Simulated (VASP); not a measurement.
Input of a VASP 6.6.1 run:

The input POSCAR:

```
SiS2
1.0
    0.0000000000      2.9469662673      2.9469662673
    2.9469662673      0.0000000000      2.9469662673
    2.9469662673      2.9469662673      0.0000000000
Si S
1 2
Direct
    0.0000000000      0.0000000000      0.0000000000
    0.2500000000      0.2500000000      0.2500000000
    0.7500000000      0.7500000000      0.7500000000
```

File INCAR.step1:

```
SYSTEM = SiS2
ALGO     = Normal         ! electronic algorithm
EDIFF    = 1E-5           ! SCF threshold, eV
ENCUT    = 400            ! plane-wave cutoff, eV
GGA      = PE             ! functional
GGA_COMPAT= .False.      
ISIF     = 2              ! what is computed and relaxed
ISMEAR   = -1             ! smearing method
LASPH    = .True.         ! aspherical terms in the spheres
LCHARG   = .False.        ! write CHGCAR
LREAL    = .False.        ! projectors in reciprocal space
LWAVE    = .True.         ! write WAVECAR
NBANDS   = 15             ! bands
NELM     = 120            ! most SCF steps
PREC     = Accurate       ! precision mode
SIGMA    = 0.02           ! smearing width, eV
```

The input INCAR.step2:

```
SYSTEM = SiS2
ALGO     = Normal         ! electronic algorithm
EDIFF    = 1E-6           ! SCF threshold, eV
ENCUT    = 400            ! plane-wave cutoff, eV
GGA      = PE             ! functional
GGA_COMPAT= .False.      
HFSCREEN = 0.2079         ! screening, 1/A
ISIF     = 2              ! what is computed and relaxed
ISMEAR   = -1             ! smearing method
ISTART   = 1            
LASPH    = .True.         ! aspherical terms in the spheres
LCHARG   = .False.        ! write CHGCAR
LHFCALC  = .True.         ! exact exchange
LREAL    = .False.        ! projectors in reciprocal space
LWAVE    = .False.        ! write WAVECAR
NBANDS   = 15             ! bands
NELM     = 120            ! most SCF steps
PREC     = Accurate       ! precision mode
PRECFOCK = Normal       
SIGMA    = 0.02           ! smearing width, eV
```

File KPOINTS:

```
k-points
0
Gamma
  4 4 4
  0 0 0
```

Potentials or basis: VASP PAW PBE potentials, release 64 (Si, S).

The run is started by

```bash
$ cat potpaw_PBE.64/Si/POTCAR potpaw_PBE.64/S/POTCAR > POTCAR
$ cp INCAR.step1 INCAR
$ mpirun -np 1 vasp_std > vasp.out
$ cp INCAR.step2 INCAR
$ mpirun -np 1 vasp_std > vasp.out
```

**Question.** Estimate the band gap on the k mesh.

**Answer.** Zero (bands 8 and 9 overlap by 2.81 eV).

**Question.** What does it give for the pressure?

**Answer.** -1.3 GPa.

Caveat: the k points lie up to 0.46 Å⁻¹ apart, too coarse for converged energies and pressures of a metal; the PAW data sets were made with another functional, which shifts forces and pressure a little.

Timing: the HSE06 single point behind this (3 atoms in its input) took 9.8 min of wall time on one MPI rank of Intel Xeon 8259CL. The host was shared with other jobs, which can slow a run.
